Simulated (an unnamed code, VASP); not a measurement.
ZrNbTe3: VASP beside the unnamed code

```
Zr Nb Te
1.0
     6.08065    0.00000    0.00000
    -3.04032    5.26600    0.00000
     0.00000    0.00000    4.64214
Zr Nb Te
1 1 3
Direct
  0.00000 0.00000 0.00000
  0.00000 0.00000 0.50000
  0.36005 0.00000 0.00000
  0.00000 0.36005 0.00000
  0.63995 0.63995 0.00000
```

Alike in both runs: task relaxation of cell and atoms; functional PBE; k mesh 3 × 3 × 4; occupations gaussian, width 0.1 eV; no spin polarisation.

|  | VASP | unnamed code |
| --- | --- | --- |
| version | VASP 6.6.1 | unnamed code |
| potentials or method | VASP PAW PBE potentials, release 64 (Zr_sv, Nb_sv, Te), cutoff 600 eV | scalar-relativistic, plane waves, PAW |
| valence electrons in the cell | 43 | 73 |

The unnamed code gave:

```
gap on the k mesh at the Fermi level, each at its own relaxed structure (eV) : none
relaxed volume (Å³/atom)                                                     : 34.73
relaxed cell length with the largest relative difference (Å)                 : 6.375
```

Task: Which values does VASP return?

Result: gap on the k mesh at the Fermi level, each at its own relaxed structure (eV): none; relaxed volume (Å³/atom): 34.91; relaxed cell length with the largest relative difference (Å): 6.390.

A gap of «none» marks a metal or a gap that the smearing closes. VASP's potentials hold 43 valence electrons a cell and the unnamed code's 73, so a difference there can come from the potentials and not from the codes.

The k mesh is coarse, so the values compare programs but aren't converged. Neither program's run includes spin-orbit coupling. Noted on VASP's run: the volume moved by over 15 %.

Run times:

|  | VASP | unnamed code |
| --- | --- | --- |
| wall time | not given | 21 s |
| run on | 1 core | 1 thread |
| processor | Intel Xeon Platinum 8488C (Sapphire Rapids) | AMD EPYC 9R45 (Zen 5) |
| launch command | `mpirun -np 1 vasp_std > vasp.out` | `dft run input.yaml --threads 1 --pin off --max-ram 2560MiB --backend cpu --events-out ev --progress --plain --runs-dir out` |

Each time is that of a single run on a shared host, so it is rough. The unnamed code's time covers its whole relaxation, of 8 steps. The unnamed code was a development build. These times show the scale of the cost.
